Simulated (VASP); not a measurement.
Wanted: the native input for a VASP 6.6.1 run.

```
Task                   : single point
Functional             : PBE
Potentials or basis    : VASP PAW PBE potentials, release 64 (K_sv, Pd, Se, I)
Cutoff                 : 500 eV
k mesh                 : 3 × 3 × 2
Occupations            : gaussian, width 0.15 eV
Spin                   : no spin polarisation
Dipole correction      : no
Further INCAR settings : ALGO = Normal; EDIFF = 1e-06; NBANDS = 33
```

The structure of KPd2Se2I lies in POSCAR:

```
KPd2Se2I
1.0
    4.0548556049      0.0000000000      0.0000000000
    0.0000000000      4.0548556049      0.0000000000
    0.0000000000      0.0000000000     10.9118332226
K Pd Se I
1 2 2 1
Direct
    0.5000000000      0.5000000000      0.5000000000
    0.0000000000      0.0000000000      0.5000000000
    0.5000000000      0.5000000000      0.0000000000
    0.5000000000      0.5000000000      0.2213501434
    0.5000000000      0.5000000000      0.7786498566
    0.0000000000      0.0000000000      0.0000000000
```

The cell was generated, and may not be a known phase.

The input as run:

INCAR

```
SYSTEM = KPd2Se2I
  ALGO = Normal
  EDIFF = 1E-6
  ENCUT = 500
  GGA = PE
  GGA_COMPAT = .False.
  ISIF = 2
  ISMEAR = 0
  LASPH = .True.
  LCHARG = .True.
  LELF = .True.
  LREAL = .False.
  LVHAR = .True.
  LWAVE = .False.
  NBANDS = 33
  NELM = 120
  PREC = Accurate
  SIGMA = 0.15
```

KPOINTS

```
k-points
0
Gamma
  3 3 2
  0 0 0
```

Potentials or basis: VASP PAW PBE potentials, release 64 (K_sv, Pd, Se, I).

Command:

```console
$ cat potpaw_PBE.64/K_sv/POTCAR potpaw_PBE.64/Pd/POTCAR potpaw_PBE.64/Se/POTCAR potpaw_PBE.64/I/POTCAR > POTCAR
$ mpirun -np 1 vasp_std > vasp.out
```

It gave:

```
Pressure               : 0.0 GPa
Largest force          : 0.019 eV/Å
Band gap on the k mesh : zero (bands 24 and 25 overlap by 0.93 eV)
```

Caveat: the k points lie up to 0.52 Å⁻¹ apart, too coarse for converged energies and pressures of a metal; spin-orbit coupling is left out, which moves the levels of the heavy elements.

Run time: 65 s on 1 thread of Intel Xeon 8481C, on a shared host, peak memory 0.27 GiB.
